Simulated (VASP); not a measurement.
Set up this calculation in VASP 6.6.1, as the native input.

* Task: relaxation of cell and atoms
* Functional: PBE
* Potentials or basis: VASP PAW PBE potentials, release 64 (La, Nb_sv, O)
* Cutoff: 600 eV
* k mesh: 5 × 5 × 5
* Occupations: gaussian, width 0.2 eV
* Spin: no spin polarisation
* Dipole correction: no
* Further INCAR settings: ALGO = Normal; EDIFF = 1e-07; IBRION = 2; EDIFFG = -0.08; NSW = 36; ISIF = 3

The structure of LaNbO lies in POSCAR:

```
LaNbO
1.0
    3.8502687900      0.0000000000      0.0000000000
    0.0000000000      3.8502687900      0.0000000000
    0.0000000000      0.0000000000      4.3312315500
La Nb O
1 1 1
Direct
    0.0000000000      0.0000000000      0.0000000000
    0.5000000000      0.5000000000      0.0000000000
    0.0000000000      0.0000000000      0.5000000000
```

The cell was generated, and may not be a known phase.

The input as run:

INCAR

```
SYSTEM = LaNbO
  PREC = Accurate
  ENCUT = 600
  EDIFF = 1E-7
  ISMEAR = 0
  SIGMA = 0.2
  LREAL = .FALSE.
  LASPH = .TRUE.
  NELM = 200
  ALGO = Normal
  ISIF = 3
  LWAVE = .FALSE.
  LCHARG = .FALSE.
  GGA = PE
  IBRION = 2
  NSW = 36
  EDIFFG = -0.08
  GGA_COMPAT = .FALSE.
  NELMIN = 4
  LMAXMIX = 6
```

KPOINTS

```
regular mesh
0
G
  5 5 5
  0 0 0
```

Potentials or basis: VASP PAW PBE potentials, release 64 (La, Nb_sv, O).

Launch:

```sh
$ cat potpaw_PBE.64/La/POTCAR potpaw_PBE.64/Nb_sv/POTCAR potpaw_PBE.64/O/POTCAR > POTCAR
$ mpirun -np 1 vasp_std > vasp.out
```

It gave:

The relaxed volume is 30.34 Å³/atom and the relaxed cell is a = 4.599 Å, b = 4.599 Å, c = 4.303 Å, α = 90.00°, β = 90.00°, γ = 90.00°. The space group after relaxing (to 0.1 Å) is P4/mmm (No. 123), the energy gained by relaxing is 290.2 meV/atom and the ionic steps are 9. The pressure after relaxing is 0.0 GPa and the band gap on the k mesh is zero (bands 15 and 16 overlap by 0.43 eV).

Caveat: the volume moved by over 15 % at a fixed basis, so the end points are rough; spin-orbit coupling is left out, which moves the levels of the heavy elements.

Run time: 6.5 min on 1 thread of Intel(R) Xeon(R) Processor (Emerald Rapids) (shared host), peak memory 0.23 GiB.
